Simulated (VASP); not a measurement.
The system is C.

```
C
1.0
     2.47000    0.00000    0.00000
    -1.23500    2.13908    0.00000
     0.00000    0.00000    6.79000
C
4
Direct
  0.00000 0.00000 0.00000
  0.00000 0.00000 0.50000
  0.33333 0.66667 0.00500
  0.66667 0.33333 0.50500
```

Base run:

| Property | Result |
| --- | --- |
| Program | VASP 6.6.1 |
| Functional | BLYP |
| Potentials or basis | VASP PAW PBE potentials, release 64 (C) |
| Cutoff | 600 eV |
| k mesh | 11 × 11 × 4 |
| Occupations | fermi-dirac, width 0.1 eV |
| Spin | no spin polarisation |

Its results: pressure 2.2 GPa; largest force 0.576 eV/Å.

Problem. The run is repeated on the same cell with these changes: functional from BLYP to LDA; potentials or basis from VASP PAW PBE potentials, release 64 (C) to VASP PAW LDA potentials, release 64 (C). What comes out?

Solution. Pressure -8.3 GPa; largest force 0.594 eV/Å.

Caveats: this functional lacks dispersion, which binds layers or chains, so the pressure and a relaxed spacing across them are unreliable (at least some runs); the PAW data sets were made with another functional, which shifts forces and pressure a little (at least some runs); the stress differs along the axes, from -12 to -1 GPa (at least some runs).

Wall time of the runs with 4 atoms in the input: BLYP single point, 33 s; LDA single point, 34 s. They ran on one MPI rank of Intel Xeon (Emerald Rapids). Launch command: `mpirun -np 1 vasp_std > vasp.out`. Each time covers all that its run computed. The hosts were shared with other jobs, which can slow a run.
